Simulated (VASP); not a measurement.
# MgI2 (Fm-3m) in VASP: G0W0 quasiparticle levels with PBE

Aim: the G0W0 quasiparticle levels of MgI2 with PBE.

Everything below comes from runs of VASP 6.6.1. Logs are shortened: lines on timing, memory, paths and dates and some standing lists are left out, and cuts for length are marked.

### 1 The cell of the first run

Symmetry: Fm-3m, No. 225, cubic system. Conventional cell: a = 7.511 Å, b = 7.511 Å, c = 7.511 Å, α = 90.00°, β = 90.00°, γ = 90.00°. Mg (site symmetry m-3m) has 8 I at 3.25 Å within 4.3 Å. I (site symmetry -43m) has 4 Mg at 3.25 Å and 6 I at 3.76 Å within 4.3 Å.

### 2 G0W0 quasiparticle levels, PBE

The input, POSCAR:

```
MgI2
1.0
    0.0000000000      3.7557205864      3.7557205864
    3.7557205864      0.0000000000      3.7557205864
    3.7557205864      3.7557205864      0.0000000000
Mg I
1 2
Direct
    0.0000000000      0.0000000000      0.0000000000
    0.2500000000      0.2500000000      0.2500000000
    0.7500000000      0.7500000000      0.7500000000
```

The input, INCAR.step1:

```
SYSTEM = MgI2
ALGO = Normal
EDIFF = 1E-8
ENCUT = 500
GGA = PE
ISMEAR = 0
LASPH = .TRUE.
LCHARG = .FALSE.
LREAL = .FALSE.
LWAVE = .TRUE.
NELM = 60
PREC = Accurate
SIGMA = 0.01
```

The input, INCAR.step2:

```
SYSTEM = MgI2
ALGO = Exact
EDIFF = 1E-8
ENCUT = 500
GGA = PE
ISMEAR = 0
ISTART = 1
LASPH = .TRUE.
LCHARG = .FALSE.
LOPTICS = .TRUE.
LREAL = .FALSE.
LWAVE = .TRUE.
NBANDS = 180
NELM = 1
PREC = Accurate
SIGMA = 0.01
```

The input, INCAR.step3:

```
SYSTEM = MgI2
ALGO = EVGW0
EDIFF = 1E-8
ENCUT = 500
ENCUTGW = 80.0
GGA = PE
ISMEAR = 0
ISTART = 1
LASPH = .TRUE.
LCHARG = .FALSE.
LREAL = .FALSE.
LWAVE = .FALSE.
NBANDS = 180
NBANDSGW = 16
NELMGW = 1
NOMEGA = 96
OMEGAMAX = 20
PREC = Accurate
PRECFOCK = Fast
SIGMA = 0.01
```

The input, KPOINTS:

```
k-points
0
G
  4 4 4
  0 0 0
```

Potentials or basis: VASP PAW PBE potentials, release 64 (Mg_GW, I_GW).

Run with:

```sh
$ cat potpaw_PBE.64/Mg_GW/POTCAR potpaw_PBE.64/I_GW/POTCAR > POTCAR
$ cp INCAR.step1 INCAR
$ mpirun -np 1 vasp_std > vasp.out
$ cp INCAR.step2 INCAR
$ mpirun -np 1 vasp_std > vasp.out
$ cp INCAR.step3 INCAR
$ mpirun -np 1 vasp_std > vasp.out
```

OUTCAR:

```text
SYSTEM = MgI2
   EDIFF = 1E-8
   ENCUT = 500
   ENCUTGW = 80.0
   GGA = PE
   ISMEAR = 0
   ISTART = 1
   LASPH = .TRUE.
   LREAL = .FALSE.
   NELMGW = 1
   PREC = Accurate
   PRECFOCK = Fast

 ion  position               nearest neighbor table
   1  0.000  0.000  0.000-
   2  0.250  0.250  0.250-
   3  0.750  0.750  0.750-

  LATTYP: Found a face centered cubic cell.
 ALAT       =     7.5114411728

  Lattice vectors:

 A1 = (   0.0000000000,   3.7557205864,   3.7557205864)
 A2 = (   3.7557205864,   0.0000000000,   3.7557205864)
 A3 = (   3.7557205864,   3.7557205864,   0.0000000000)

Analysis of symmetry for initial positions (statically):
=====================================================================
 Subroutine PRICEL returns:
 Original cell was already a primitive cell.

 Routine SETGRP: Setting up the symmetry group for a
 face centered cubic supercell.

 Subroutine GETGRP returns: Found 48 space group operations
 (whereof 48 operations were pure point group operations)
 out of a pool of 48 trial point group operations.

The static configuration has the point symmetry O_h .

Analysis of symmetry for dynamics (positions and initial velocities):
=====================================================================
 Subroutine PRICEL returns:
 Original cell was already a primitive cell.

 Routine SETGRP: Setting up the symmetry group for a
 face centered cubic supercell.

 Subroutine GETGRP returns: Found 48 space group operations
 (whereof 48 operations were pure point group operations)
 out of a pool of 48 trial point group operations.

The dynamic configuration has the point symmetry O_h .

 Subroutine INISYM returns: Found 48 space group operations
 (whereof 48 operations are pure point group operations),
 and found     1 'primitive' translations

----------------------------------------------------------------------------------------

                                     Primitive cell

[... 49 lines left out ...]
  0.000000  0.000000  0.000000      1.000000
  0.250000  0.000000  0.000000      8.000000
  0.500000  0.000000  0.000000      4.000000
  0.250000  0.250000  0.000000      6.000000
  0.500000  0.250000  0.000000     24.000000
 -0.250000  0.250000  0.000000     12.000000
  0.500000  0.500000  0.000000      3.000000
 -0.250000  0.500000  0.250000      6.000000
   k-points           NKPTS =      8   k-points in BZ     NKDIM =     64   number of bands    NBANDS=    180
   number of dos      NEDOS =    301   number of ions     NIONS =      3
   total plane-waves  NPLWV =  64000
   dimension x,y,z NGX =    40 NGY =   40 NGZ =   40
   dimension x,y,z NGXF=    80 NGYF=   80 NGZF=   80
   ions per type =               1   2
   NGX,Y,Z   is equivalent  to a cutoff of  12.52, 12.52, 12.52 a.u.
   NGXF,Y,Z  is equivalent  to a cutoff of  25.04, 25.04, 25.04 a.u.
 SYSTEM =  MgI2
   PREC   = accura    normal or accurate (medium, high low for compatibility)
   ISTART =      1    job   : 0-new  1-cont  2-samecut
   ICHARG =      0    charge: 1-file 2-atom 10-const
   ISPIN  =      1    spin polarized calculation?
   LNONCOLLINEAR =      F non collinear calculations
   LSORBIT =      F    spin-orbit coupling
   LASPH  =      T    aspherical Exc in radial PAW
   ENCUT  =  500.0 eV  36.75 Ry    6.06 a.u.   9.68  9.68  9.68*2*pi/ulx,y,z
   NELM   =     60;   NELMIN=  2; NELMDL=  0     # of ELM steps
   EDIFF  = 0.1E-07   stopping-criterion for ELM
   LREAL  =      F    real-space projection
   EDIFFG = 0.1E-06   stopping-criterion for IOM
   NSW    =      0    number of steps for IOM
   IBRION =     -1    ionic relax: 0-MD 1-quasi-New 2-CG
   NFREE  =      0    steps in history (QN), initial steepest desc. (CG)
   ISIF   =      0    stress and relaxation
   ISYM   =      3    0-nonsym 1-usesym 2-fastsym
   POTIM  = 0.5000    time-step for ionic-motion
   TEBEG  =    0.0;   TEEND  =   0.0 temperature during run
   PSTRESS=    0.0 pullay stress
   NELECT =      16.0000    total number of electrons
   NUPDOWN=      -1.0000    fix difference up-down
   EMIN   =  10.00;   EMAX   =-10.00  energy-range for DOS
   EFERMI =   0.00;   METHOD = LEGACY
   ISMEAR =     0;   SIGMA  =   0.01  broadening in eV -4-tet -1-fermi 0-gaus
   EFERMI_NEDOS =   21; number of points for ismear=-14 and -15
   IALGO  =     38    algorithm
   IMIX   =      4    mixing-type and parameters
     AMIX     =   0.40;   BMIX     =  1.00
     AMIX_MAG =   1.60;   BMIX_MAG =  1.00
  volume/ion in A,a.u.               =      35.32       238.33
  Fermi-wavevector in a.u.,A,eV,Ry     =   0.871789  1.647443 10.340654  0.760017
  Thomas-Fermi vector in A             =   1.990947
   LORBIT       =      0    0 simple, 1 ext, 2 COOP (PROOUT), +10 PAW based schemes
   GGA     = PE    functional components
   LHFCALC =     T    Hartree Fock is set to
   PRECFOCK=fast      Normal, Fast or Accurate (Low or Medium for compatibility)
   ENCUT4O =  -1.0   cutoff for four orbital integrals eV
   NKREDX  =     1    reduce k-point grid by
   NKREDY  =     1    reduce k-point grid by
   NKREDZ  =     1    reduce k-point grid by
   AEXX    =    1.0000 exact exchange contribution
   HFSCREEN=    0.0000 screening length (either q_TF or 0.3 A-1)
   HFSCREENC=   0.0000 screening length for correlation (either q_TF or 0.3 A-1)
   ENCUTFOCK=  -1.0 apply spherical cutoff to Coloumb kernel
   IVDW    =     0    specifies the selected vdW correction
   LEPSILON=     F    determine dielectric tensor
   LRPA    =     F    only Hartree local field effects (RPA)
   LRPAFORCE           =     F    calculate RPA forces
   ENCUTGW             =  80.0    cutoff for response function in eV
   ENCUTGWSOFT         =  64.0    soft cutoff for Coulomb kernel in GW response function in eV
   ENCUTLF             =  -1.0    cutoff for local field effects
   NELMGW              =     1    number of iterations in solving QP/BSE equation
   NELMHF              =     1    number of iterations in the inner HF iteration
   NKREDLFX            =     1    NKREDLFY  =   1   NKREDLFZ  =   1
 non-spin polarized calculation
 Gauss-broadening in eV      SIGMA  =   0.01
  energy-cutoff  :      500.00
  volume of cell :      105.95
 maximum number of plane-waves:      2733
 NGX is ok and might be reduce to    40
   NGX = 19   NGY = 19   NGZ = 19
 maximum number of plane-waves:       190
 NGX is ok and might be reduce to    18

 QP shifts <psi_nk| G(iteration)W_0 |psi_nk>: iteration 1
 for sc-GW calculations column KS-energies equals QP-energies in previous step
 and V_xc(KS)=  KS-energies - (<T + V_ion + V_H > + <T+V_H+V_ion>^1  + <V_x>^1)

 k-point   1 :       0.0000    0.0000    0.0000
  band No.  KS-energies  QP-energies   sigma(KS)   V_xc(KS)     V^pw_x(r,r')   Z            occupation Imag(sigma)

      1      -9.6747     -10.0217     -12.2812     -11.7301     -18.8661       0.6295       2.0000       1.2247
      2      -8.1132      -8.3586     -13.0191     -12.6473     -19.0493       0.6600       2.0000       0.9085
      3       0.3064      -0.4855     -11.6833     -10.5800     -14.0510       0.7178       2.0000       0.1645
      4       0.3064      -0.4855     -11.6833     -10.5800     -14.0510       0.7178       2.0000       0.1645
      5       0.3064      -0.4855     -11.6833     -10.5800     -14.0510       0.7178       2.0000       0.1645
      6       2.1540       1.4332     -11.9977     -11.0192     -13.7286       0.7366       2.0000       0.0672
[... 135 lines left out ...]
      2      -8.8662      -9.1695     -12.6921     -12.2181     -18.9731       0.6400       2.0000       1.0253
      3      -1.3871      -2.2486     -10.5549      -9.3380     -13.3383       0.7079       2.0000       0.2993
      4      -0.8018      -1.6955     -11.0052      -9.7574     -13.6528       0.7162       2.0000       0.2633
      5       0.8302       0.0676     -11.5355     -10.4664     -13.6679       0.7133       2.0000       0.1209
      6       0.8302       0.0676     -11.5355     -10.4664     -13.6679       0.7133       2.0000       0.1209
[... 8 lines left out ...]
     15      11.1488      11.5995      -7.7879      -8.3829      -3.4903       0.7575       0.0000      -0.2072
     16      11.4493      11.6708      -6.8707      -7.1637      -2.2395       0.7557       0.0000      -0.2863
```

Run time: 7 min. Hardware: 1 thread of Intel Xeon 6975P-C (Granite Rapids), shared host; peak memory 1.6 GiB.

Results:

* Quasiparticle gap: 1.65 eV
* Least direct quasiparticle gap: 2.01 eV
* Band gap of the starting levels on the mesh: 0.57 eV
* Least direct gap of the starting levels on the mesh: 1.06 eV

Caveat: the k points lie up to 0.36 Å⁻¹ apart; bands, screening cutoff and mesh are small and nothing is extrapolated, so the quasiparticle values aren't converged; the structure was generated, so it needn't be the stable form of MgI2; spin-orbit coupling is left out, which moves the levels of the heavy elements.
